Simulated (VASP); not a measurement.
# Cu16Cl in VASP: single point with PBE+D3(BJ)

Aim: the single point of Cu16Cl with PBE+D3(BJ).

Everything below comes from runs of VASP 6.6.1. Logs are shortened: lines on timing, memory, paths and dates and some standing lists are left out, and cuts for length are marked.

**1. The cell of the first run**

The cell holds a slab with vacuum, 17 atoms: a = 5.105 Å, b = 5.105 Å, c = 21.915 Å, α = 90.00°, β = 90.00°, γ = 90.00°.

**2. Single point, PBE+D3(BJ)**

INCAR reads:

```
PREC = Accurate
ENCUT = 520
EDIFF = 1E-6
ISMEAR = 1
SIGMA = 0.1
LREAL = F
LASPH = T
NELM = 120
ALGO = Normal
ISIF = 2
LWAVE = F
LCHARG = F
GGA = PE
IVDW = 12
NBANDS = 106
GGA_COMPAT = F
NELMDL = -8
```

KPOINTS reads:

```
regular mesh
0
Gamma
  2 2 1
```

POSCAR reads:

```
Cu16Cl
1.0
    5.1053109602      0.0000000000      0.0000000000
    0.0000000000      5.1053109602      0.0000000000
    0.0000000000      0.0000000000     21.9150000000
Cu Cl
16 1
Direct
    0.2500000000      0.2500000000      0.1140771200
    0.7500000000      0.2500000000      0.1140771200
    0.2500000000      0.7500000000      0.1140771200
    0.7500000000      0.7500000000      0.1140771200
    0.0000000000      0.0000000000      0.1964407900
    0.5000000000      0.0000000000      0.1964407900
    0.0000000000      0.5000000000      0.1964407900
    0.5000000000      0.5000000000      0.1964407900
    0.2499437100      0.2485501500      0.2772631900
    0.7500410100      0.2447023900      0.2783046900
    0.2500324600      0.7514622400      0.2772313800
    0.7499468200      0.7552502000      0.2782488000
   -0.0058664100      0.0004135700      0.3604433800
    0.5058798400     -0.0003139000      0.3604387200
   -0.0019669800      0.5004064300      0.3551086500
    0.5020113600      0.4996384400      0.3551147200
    0.2494984500     -0.0038551300      0.4451327800
```

Potentials or basis: VASP PAW PBE potentials, release 64 (Cu, Cl).

The run is started by

```
cat potpaw_PBE.64/Cu/POTCAR potpaw_PBE.64/Cl/POTCAR > POTCAR
mpirun -np 1 vasp_std > vasp.out
```

OUTCAR:

```text
PREC = Accurate
   ENCUT = 520
   EDIFF = 1E-6
   ISMEAR = 1
   LREAL = F
   LASPH = T
   NELM = 120
   ISIF = 2
   GGA = PE
   IVDW = 12
   NELMDL = -8
 IVDW          = 12

 ion  position               nearest neighbor table
   1  0.250  0.250  0.114-   5 2.55   6 2.55   7 2.55   8 2.55   2 2.55   3 2.55   3 2.55   2 2.55

   2  0.750  0.250  0.114-   5 2.55   6 2.55   7 2.55   8 2.55   1 2.55   4 2.55   4 2.55   1 2.55

   3  0.250  0.750  0.114-   5 2.55   6 2.55   7 2.55   8 2.55   1 2.55   4 2.55   1 2.55   4 2.55

   4  0.750  0.750  0.114-   5 2.55   6 2.55   7 2.55   8 2.55   2 2.55   3 2.55   2 2.55   3 2.55

   5  0.000  0.000  0.196-  11 2.52   9 2.53  12 2.53  10 2.53   1 2.55   2 2.55   3 2.55   4 2.55
                             6 2.55   7 2.55   7 2.55   6 2.55
   6  0.500  0.000  0.196-  11 2.52   9 2.53  12 2.53  10 2.53   1 2.55   2 2.55   3 2.55   4 2.55
                             5 2.55   8 2.55   8 2.55   5 2.55
   7  0.000  0.500  0.196-  11 2.53   9 2.53   3 2.55   4 2.55   1 2.55   2 2.55   5 2.55   8 2.55
                             5 2.55   8 2.55  12 2.56  10 2.56
   8  0.500  0.500  0.196-  11 2.53   9 2.53   3 2.55   4 2.55   1 2.55   2 2.55   6 2.55   7 2.55
                             6 2.55   7 2.55  12 2.56  10 2.56
   9  0.250  0.249  0.277-  16 2.49  15 2.49   5 2.53   6 2.53   7 2.53   8 2.53  11 2.54  10 2.55
                            10 2.55  11 2.57  13 2.58  14 2.58
  10  0.750  0.245  0.278-  16 2.48  15 2.48  12 2.50  13 2.52  14 2.52   5 2.53   6 2.53   9 2.55
                             9 2.55   7 2.56   8 2.56  12 2.61
  11  0.250  0.751  0.277-  15 2.49  16 2.49   6 2.52   5 2.52   8 2.53   7 2.53   9 2.54  12 2.55
                            12 2.55   9 2.57  14 2.58  13 2.58
  12  0.750  0.755  0.278-  15 2.48  16 2.48  10 2.50  14 2.52  13 2.52   6 2.53   5 2.53  11 2.55
                            11 2.55   8 2.56   7 2.56  10 2.61
  13  0.994  0.000  0.360-  17 2.27  14 2.49  10 2.52  12 2.52  15 2.56  15 2.56   9 2.58  11 2.58
                            14 2.61
  14  0.506  1.000  0.360-  17 2.27  13 2.49  12 2.52  10 2.52  16 2.56  16 2.56  11 2.58   9 2.58
                            13 2.61
  15  0.998  0.500  0.355-  12 2.48  10 2.48  11 2.49   9 2.49  16 2.53  13 2.56  13 2.56  16 2.57

  16  0.502  0.500  0.355-  10 2.48  12 2.48   9 2.49  11 2.49  15 2.53  14 2.56  14 2.56  15 2.57

  17  0.249  0.996  0.445-  13 2.27  14 2.27

  LATTYP: Found a simple tetragonal cell.
 ALAT       =     5.1053109602
 C/A-ratio  =     4.2925886730

  Lattice vectors:

 A1 = (   5.1053109602,   0.0000000000,   0.0000000000)
 A2 = (   0.0000000000,   5.1053109602,   0.0000000000)
 A3 = (   0.0000000000,   0.0000000000,  21.9150000000)

Analysis of symmetry for initial positions (statically):
=====================================================================
 Subroutine PRICEL returns:
 Original cell was already a primitive cell.

 Routine SETGRP: Setting up the symmetry group for a
 simple tetragonal supercell.

 Subroutine GETGRP returns: Found  1 space group operations
 (whereof  1 operations were pure point group operations)
 out of a pool of 16 trial point group operations.

The static configuration has the point symmetry C_1 .

Analysis of symmetry for dynamics (positions and initial velocities):
=====================================================================
 Subroutine PRICEL returns:
 Original cell was already a primitive cell.

 Routine SETGRP: Setting up the symmetry group for a
 simple tetragonal supercell.

 Subroutine GETGRP returns: Found  1 space group operations
 (whereof  1 operations were pure point group operations)
 out of a pool of 16 trial point group operations.

The dynamic configuration has the point symmetry C_1 .

 Subroutine INISYM returns: Found  1 space group operations
 (whereof  1 operations are pure point group operations),
 and found     1 'primitive' translations

----------------------------------------------------------------------------------------

                                     Primitive cell

  volume of cell :     571.1969

  direct lattice vectors                    reciprocal lattice vectors
     5.105310960  0.000000000  0.000000000     0.195874455  0.000000000  0.000000000
     0.000000000  5.105310960  0.000000000     0.000000000  0.195874455  0.000000000
     0.000000000  0.000000000 21.915000000     0.000000000  0.000000000  0.045630846

  length of vectors
     5.105310960  5.105310960 21.915000000     0.195874455  0.195874455  0.045630846

  position of ions in fractional coordinates (direct lattice)
     0.250000000  0.250000000  0.114077120
     0.750000000  0.250000000  0.114077120
     0.250000000  0.750000000  0.114077120
     0.750000000  0.750000000  0.114077120
     0.000000000  0.000000000  0.196440790
     0.500000000  0.000000000  0.196440790
[... 9 lines left out ...]
     0.502011360  0.499638440  0.355114720
     0.249498450  0.996144870  0.445132780

  ion indices of the primitive-cell ions
   primitive index   ion index
                 1           1
                 2           2
                 3           3
                 4           4
                 5           5
                 6           6
[... 9 lines left out ...]
                16          16
                17          17

----------------------------------------------------------------------------------------

 KPOINTS: regular mesh

Automatic generation of k-mesh.
 Grid dimensions read from file:
 generate k-points for:    2    2    1

 Generating k-lattice:

  Cartesian coordinates                     Fractional coordinates (reciprocal lattice)
     0.097937227  0.000000000  0.000000000     0.500000000  0.000000000  0.000000000
     0.000000000  0.097937227  0.000000000     0.000000000  0.500000000  0.000000000
     0.000000000  0.000000000  0.045630846     0.000000000  0.000000000  1.000000000

  Length of vectors
     0.097937227  0.097937227  0.045630846

  Shift w.r.t. Gamma in fractional coordinates (k-lattice)
     0.000000000  0.000000000  0.000000000

 Subroutine IBZKPT returns following result:
 ===========================================

 Found      4 irreducible k-points:

 Following reciprocal coordinates:
            Coordinates               Weight
  0.000000  0.000000  0.000000      1.000000
  0.500000  0.000000  0.000000      1.000000
  0.000000  0.500000  0.000000      1.000000
  0.500000  0.500000  0.000000      1.000000
   k-points           NKPTS =      4   k-points in BZ     NKDIM =      4   number of bands    NBANDS=    106
   number of dos      NEDOS =    301   number of ions     NIONS =     17
   total plane-waves  NPLWV = 268800
   dimension x,y,z NGX =    40 NGY =   40 NGZ =  168
   dimension x,y,z NGXF=    80 NGYF=   80 NGZF=  336
   ions per type =              16   1
   NGX,Y,Z   is equivalent  to a cutoff of  13.03, 13.03, 12.74 a.u.
   NGXF,Y,Z  is equivalent  to a cutoff of  26.05, 26.05, 25.49 a.u.
 SYSTEM =  unknown system
   PREC   = accura    normal or accurate (medium, high low for compatibility)
   ISTART =      0    job   : 0-new  1-cont  2-samecut
   ICHARG =      2    charge: 1-file 2-atom 10-const
   ISPIN  =      1    spin polarized calculation?
   LNONCOLLINEAR =      F non collinear calculations
   LSORBIT =      F    spin-orbit coupling
   LASPH  =      T    aspherical Exc in radial PAW
   ENCUT  =  520.0 eV  38.22 Ry    6.18 a.u.   9.49  9.49 40.75*2*pi/ulx,y,z
   NELM   =    120;   NELMIN=  2; NELMDL= -8     # of ELM steps
   EDIFF  = 0.1E-05   stopping-criterion for ELM
   LREAL  =      F    real-space projection
   EDIFFG = 0.1E-04   stopping-criterion for IOM
   NSW    =      0    number of steps for IOM
   IBRION =     -1    ionic relax: 0-MD 1-quasi-New 2-CG
   NFREE  =      0    steps in history (QN), initial steepest desc. (CG)
   ISIF   =      2    stress and relaxation
   ISYM   =      2    0-nonsym 1-usesym 2-fastsym
   POTIM  = 0.5000    time-step for ionic-motion
   TEBEG  =    0.0;   TEEND  =   0.0 temperature during run
   PSTRESS=    0.0 pullay stress
   NELECT =     183.0000    total number of electrons
   NUPDOWN=      -1.0000    fix difference up-down
   EMIN   =  10.00;   EMAX   =-10.00  energy-range for DOS
   EFERMI =   0.00;   METHOD = LEGACY
   ISMEAR =     1;   SIGMA  =   0.10  broadening in eV -4-tet -1-fermi 0-gaus
   EFERMI_NEDOS =   21; number of points for ismear=-14 and -15
   IALGO  =     38    algorithm
   IMIX   =      4    mixing-type and parameters
     AMIX     =   0.40;   BMIX     =  1.00
     AMIX_MAG =   1.60;   BMIX_MAG =  1.00
  volume/ion in A,a.u.               =      33.60       226.74
  Fermi-wavevector in a.u.,A,eV,Ry     =   1.120203  2.116876 17.073323  1.254854
  Thomas-Fermi vector in A             =   2.256847
   LORBIT       =      0    0 simple, 1 ext, 2 COOP (PROOUT), +10 PAW based schemes
   GGA     = PE    functional components
   LHFCALC =     F    Hartree Fock is set to
   AEXX    =    0.0000 exact exchange contribution
   IVDW    =    12    specifies the selected vdW correction
   LEPSILON=     F    determine dielectric tensor
   LRPA    =     F    only Hartree local field effects (RPA)
 non-spin polarized calculation
 Methfessel and Paxton  Order N= 1 SIGMA  =   0.10
  energy-cutoff  :      520.00
  volume of cell :      571.20
 maximum number of plane-waves:     15437
 NGX is ok and might be reduce to    40

 number of electron     182.9999813 magnetization

 Free energy of the ion-electron system (eV)
  ---------------------------------------------------
  ext. energy  EPLUGINS =         0.00000000
  ---------------------------------------------------
  free energy    TOTEN  =       -57.77010198 eV

  energy without entropy =      -57.76647094  energy(sigma->0) =      -57.76889163

 E-fermi :  -0.3668     XC(G=0):  -5.3804

 val. band max:       -0.4300736706   @ k =   0.0000   0.0000   0.0000
 cond. band min:      -0.3186624137   @ k =   0.0000   0.0000   0.0000
 fundamental gap:      0.1114112569
 Fermi energy:        -0.3668366350

 k-point     1 :       0.0000    0.0000    0.0000
  band No.  band energies     occupation
      1     -15.9670      2.00000
      2      -9.3847      2.00000
      3      -7.6607      2.00000
      4      -5.9667      2.00000
      5      -5.6007      2.00000
      6      -5.5976      2.00000
[... 95 lines left out ...]
    102       3.4024      0.00000
    103       3.5077      0.00000

 k-point     2 :       0.5000    0.0000    0.0000
  band No.  band energies     occupation
      1     -15.9552      2.00000
      2      -7.9979      2.00000
      3      -7.9639      2.00000
      4      -6.5257      2.00000
      5      -6.5059      2.00000
      6      -5.4972      2.00000
[... 95 lines left out ...]
    102       3.3714      0.00000
    103       3.9746      0.00000

 k-point     3 :       0.0000    0.5000    0.0000
  band No.  band energies     occupation
      1     -15.9575      2.00000
      2      -7.9828      2.00000
      3      -7.9741      2.00000
      4      -6.5653      2.00000
      5      -6.4858      2.00000
      6      -5.5237      2.00000
[... 95 lines left out ...]
    102       3.6915      0.00000
    103       3.7210      0.00000

 k-point     4 :       0.5000    0.5000    0.0000
  band No.  band energies     occupation
      1     -15.9466      2.00000
      2      -6.7732      2.00000
      3      -6.7396      2.00000
      4      -6.7301      2.00000
      5      -6.7191      2.00000
      6      -5.7436      2.00000
[... 95 lines left out ...]
    102       5.1125      0.00000
    103       5.2904      0.00000
 [bands above 103 left out]

------------------------ aborting loop because EDIFF is reached ----------------------------------------

 Edisp (eV)   -6.88896

 E8    (eV) :    -3.0597

  FORCE on cell =-STRESS in cart. coord.  units (eV):
  Direction    XX          YY          ZZ          XY          YZ          ZX
  --------------------------------------------------------------------------------------
  -------------------------------------------------------------------------------------
  Total      -7.80513   -10.11218    -0.26557    -0.00137    -0.01587     0.01336
  in kB     -21.89298   -28.36414    -0.74490    -0.00383    -0.04451     0.03747
  external pressure =      -17.00 kB  Pullay stress =        0.00 kB

 VOLUME and BASIS-vectors are now :
 -----------------------------------------------------------------------------
  energy-cutoff  :      520.00
  volume of cell :      571.20
      direct lattice vectors                 reciprocal lattice vectors
     5.105310960  0.000000000  0.000000000     0.195874455  0.000000000  0.000000000
     0.000000000  5.105310960  0.000000000     0.000000000  0.195874455  0.000000000
     0.000000000  0.000000000 21.915000000     0.000000000  0.000000000  0.045630846

 POSITION                                       TOTAL-FORCE (eV/Angst)
 -----------------------------------------------------------------------------------
      1.27633      1.27633      2.50000        -0.000154     -0.038971      0.251625
      3.82898      1.27633      2.50000         0.000172     -0.057786      0.212641
      1.27633      3.82898      2.50000        -0.000182      0.039003      0.252464
      3.82898      3.82898      2.50000         0.000149      0.057881      0.212573
      0.00000      0.00000      4.30500         0.090730      0.000144     -0.362185
      2.55266      0.00000      4.30500        -0.090938      0.001362     -0.362096
[... 9 lines left out ...]
      2.56292      2.55081      7.78234         0.038352      0.002290      0.113313
      1.27377      5.08563      9.75508         0.007811     -0.004975      0.057938
 -----------------------------------------------------------------------------------
    total drift:                                0.000007      0.000409     -0.001047

  FREE ENERGIE OF THE ION-ELECTRON SYSTEM (eV)
  ---------------------------------------------------
  free  energy   TOTEN  =       -64.6590629409 eV

  energy  without entropy=      -64.6554318957  energy(sigma->0) =      -64.65785259
```

Wall time 15 min (1 thread of AMD EPYC 9755, shared host); peak memory 0.59 GiB.

Results:

- Free energy: -64.6591 eV
- Largest force: 0.373 eV/Å
- Band gap on the k mesh: zero (an odd number of electrons rules out a gap without spin polarisation)
- Dispersion energy per atom: -0.405 eV

Forces on the atoms (eV/Å):
```
Cu   0.000 -0.039  0.252
Cu   0.000 -0.058  0.213
Cu   0.000  0.039  0.252
Cu   0.000  0.058  0.213
Cu   0.091  0.000 -0.362
Cu  -0.091  0.001 -0.362
Cu  -0.081  0.000 -0.275
Cu   0.081 -0.001 -0.275
Cu   0.002 -0.078 -0.029
Cu  -0.001 -0.046 -0.046
Cu  -0.001  0.078 -0.033
Cu   0.002  0.047 -0.044
Cu  -0.067  0.002  0.101
Cu   0.059  0.002  0.110
Cu  -0.039 -0.004  0.115
Cu   0.038  0.002  0.113
Cl   0.008 -0.005  0.058
```

Levels at points of the mesh, in eV from the Fermi level:
| k point | band 87 | band 88 | band 89 | band 90 | band 91 | band 92 | band 93 | band 94 | band 95 | band 96 |
| --- | --- | --- | --- | --- | --- | --- | --- | --- | --- | --- |
| (0.00, 0.00, 0.00) | -1.18 | -0.63 | -0.57 | -0.47 | -0.46 | -0.40 | -0.06 | -0.06 | 0.05 | 0.40 |
| (0.50, 0.00, 0.00) | -1.61 | -1.55 | -0.83 | -0.41 | 0.49 | 0.50 | 0.58 | 0.60 | 1.66 | 1.67 |
| (0.00, 0.50, 0.00) | -1.61 | -1.45 | -0.91 | -0.65 | 0.50 | 0.52 | 0.53 | 0.63 | 1.45 | 1.51 |
| (0.50, 0.50, 0.00) | -1.67 | -1.61 | -1.34 | -1.20 | -1.13 | -0.73 | 0.19 | 0.38 | 0.52 | 1.03 |

Caveat: the k points lie up to 0.62 Å⁻¹ apart, too coarse for converged energies and pressures of a metal; there is no dipole correction, which matters where the two faces differ. With open d or f shells a metallic result of PBE can be an artefact of self-interaction; +U or a hybrid may open a gap.

The gap in the log of VASP goes by the Fermi energy; the results here count the filled bands.